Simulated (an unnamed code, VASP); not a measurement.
Two plane-wave programs on CaF2

```
Ca F
1.0
     3.53874    0.00931    0.00095
     0.01132    4.16125   -0.00090
     0.00143   -0.00128    5.97340
Ca F
2 4
Direct
  0.99858 0.14398 0.70196
  0.00141 0.85594 0.20195
  0.49991 0.08643 0.97965
  0.00186 0.63150 0.85139
  0.99818 0.36852 0.35144
  0.50005 0.91363 0.47961
```

Change from the starting cell: cell sheared at random, sigma 0.03, atoms nudged by 0.01 Å; relaxed back.

Alike in both runs: functional PBE; k mesh 6 × 6 × 4; occupations gaussian, width 0.05 eV; no spin polarisation.

The unnamed code relaxed the structure, and its values are those at the end. VASP's run is a single point on that final structure, the one shown.

|  | VASP | unnamed code |
| --- | --- | --- |
| version | VASP 6.6.1 | unnamed code |
| potentials or method | VASP PAW PBE potentials, release 64 (Ca_sv, F), cutoff 600 eV | scalar-relativistic, plane waves, PAW |
| valence electrons in the cell | 48 | 48 |

```tsv
	VASP	unnamed code	unnamed code less VASP
gap on the k mesh at the Fermi level (eV)	6.27	6.29	+0.014
least direct gap on the mesh (eV)	6.66	6.67	+0.013
pressure (GPa)	0.2	0.0	-0.16
rms of the force components (eV/Å)	0.003	0.001	-0.0026
```

The functional is the same, so the differences come from potentials, cutoffs and numerics.

Time and hardware:

|  | unnamed code | VASP |
| --- | --- | --- |
| wall time | 120 s | not given |
| run on | 1 thread | 1 core |
| processor | Arm Neoverse V2 | virtual AMD Turin |
| launch command | `dft run input.yaml --threads 1 --pin off --max-ram 2560MiB --backend cpu --events-out ev --progress --plain --runs-dir out` | `mpirun -np 1 vasp_std > vasp.out` |

Each time is that of a single run on a host shared with other jobs, which can slow it. The unnamed code's time covers its whole relaxation, of 7 steps. The unnamed code was a development build.
